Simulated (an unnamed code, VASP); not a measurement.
**One calculation of LaSc, two programs**

```xyz
4
Lattice="3.4052 0.0000 0.0000 -1.7026 2.9490 0.0000 0.0000 0.0000 10.6195" Properties=species:S:1:pos:R:3 pbc="T T T"
Sc    0.0000    1.9660    2.6549
Sc    1.7026    0.9830    7.9646
La    0.0000    0.0000    0.0000
La    0.0000    0.0000    5.3098
```

Alike in both runs: functional LDA; k mesh 6 × 6 × 2; no spin polarisation.

The unnamed code relaxed the structure, and its values are those at the end. VASP's run is a single point on that final structure, the one shown.

|  | VASP | unnamed code |
| --- | --- | --- |
| version | VASP 6.6.1 | unnamed code |
| potentials or method | VASP PAW LDA potentials, release 64 (Sc_sv, La) | PAW plane waves |
| plane-wave cutoff (eV) | 520 | 420 |
| occupations | fermi-dirac, width 0.1 eV | fermi-dirac |
| valence electrons in the cell | 44 | 44 |

|  | VASP | unnamed code | unnamed code less VASP |
| --- | --- | --- | --- |
| gap on the k mesh at the Fermi level (eV) | none | none | - |
| pressure (GPa) | 0.0 | 0.0 | +0.02 |

LDA's correlation is that of Perdew and Zunger in VASP and of Perdew and Wang (1992) in the unnamed code. A gap of «none» marks a metal or a gap that the smearing closes. The unnamed code's warnings: structure snapped to symmetry.

Neither program's run includes spin-orbit coupling.

Time and hardware:

- unnamed code: 18 s of wall time on 1 thread of an AMD EPYC 9R45 (Zen 5), started by `dft run input.yaml --threads 1 --pin off --max-ram 2560MiB --backend cpu --events-out ev --progress --plain --runs-dir out`.

Each time is that of a single run on a host shared with other jobs, which can slow it. The unnamed code's time covers its whole relaxation, of 11 steps. The unnamed code was a development build. These times show the scale of the cost.
